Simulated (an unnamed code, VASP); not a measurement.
One calculation of IrS, two programs

```
Ir S
1.0
     0.00000    2.46052    2.46052
     2.46052    0.00000    2.46052
     2.46052    2.46052    0.00000
Ir S
1 1
Direct
  0.50000 0.50000 0.50000
  0.00000 0.00000 0.00000
```

Alike in both runs: task single point; functional r2SCAN; k mesh 12 × 12 × 12; occupations gaussian, width 0.1 eV; no spin polarisation.

```csv
,VASP,unnamed code
version,VASP 6.6.1,unnamed code
potentials or method,"VASP PAW PBE potentials, release 64 (Ir_sv_GW, S)","scalar-relativistic, plane waves, PAW"
plane-wave cutoff (eV),620,500
valence electrons in the cell,23,23
```

|  | VASP | unnamed code | unnamed code less VASP |
| --- | --- | --- | --- |
| gap on the k mesh at the Fermi level (eV) | none | none | - |
| pressure (GPa) | -0.7 | 0.0 | +0.68 |

VASP's potentials were made for PBE, not for r2SCAN. A gap of «none» marks a metal or a gap that the smearing closes.

Neither program's run includes spin-orbit coupling.

Time and hardware:

|  | VASP | unnamed code |
| --- | --- | --- |
| wall time | not given | 3.3 s |
| run on | 1 core | 2 threads |
| processor | AMD EPYC 7R43 (Zen 3) | Arm Neoverse V2 |
| launch command | `mpirun -np 1 vasp_std > vasp.out` | `dft run input.yaml --threads 2 --pin off --max-ram 2662MiB --backend cpu --events-out ev --progress --plain --runs-dir out` |

Each time is that of a single run on a shared host, so it is rough. A time includes anything else that the run computed. The unnamed code was a development build.
